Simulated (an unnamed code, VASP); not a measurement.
**One calculation of Ti3Se, two programs**

```
Ti Se
1.0
     0.00000    3.61823    3.61823
     3.61823    0.00000    3.61823
     3.61823    3.61823    0.00000
Ti Se
3 1
Direct
  0.25000 0.25000 0.25000
  0.50000 0.50000 0.50000
  0.75000 0.75000 0.75000
  0.00000 0.00000 0.00000
```

Change from the starting cell: species swapped into the Eu3Mg type (Fm-3m, No. 225).

Alike in both runs: task relaxation of cell and atoms; functional PBE; k mesh 4 × 4 × 4; occupations gaussian, width 0.1 eV; collinear spin.

|  | VASP | unnamed code |
| --- | --- | --- |
| version | VASP 6.6.1 | unnamed code |
| potentials or method | VASP PAW PBE potentials, release 64 (Ti_sv, Se), cutoff 600 eV | scalar-relativistic, plane waves, PAW |
| valence electrons in the cell | 42 | 52 |

```tsv
	VASP	unnamed code	unnamed code less VASP
gap on the k mesh at the Fermi level, each at its own relaxed structure (eV)	none	none	-
net moment per atom (μB)	0.14	0.14	-0.001
size of the moment on the site where the two differ most (μB)	0.25	0.24	-0.001
relaxed volume (Å³/atom)	16.25	16.25	0.000
relaxed cell length with the largest relative difference (Å)	4.513	4.513	0.0000
```

Site moments also hang on the region over which each program counts them. A gap of «none» marks a metal or a gap that the smearing closes. VASP's potentials hold 42 valence electrons a cell and the unnamed code's 52, so a difference there can come from the potentials and not from the codes.

The k mesh is coarse, so the values compare programs but aren't converged. Noted on VASP's run: the volume moved by over 15 %.

Run times:

|  | VASP | unnamed code |
| --- | --- | --- |
| wall time | not given | 26 s |
| run on | 1 core | 1 thread |
| processor | AMD EPYC 9R45 (Zen 5) | Intel Xeon Platinum 8375C (Ice Lake) |
| launch command | `mpirun -np 1 vasp_std > vasp.out` | `dft run input.yaml --threads 1 --pin off --max-ram 2048MiB --backend cpu --events-out ev --progress --plain --runs-dir out` |

Each run was timed once on a host shared with other jobs, which can slow it. The unnamed code's time covers its whole relaxation, of 6 steps. The unnamed code was a development build.
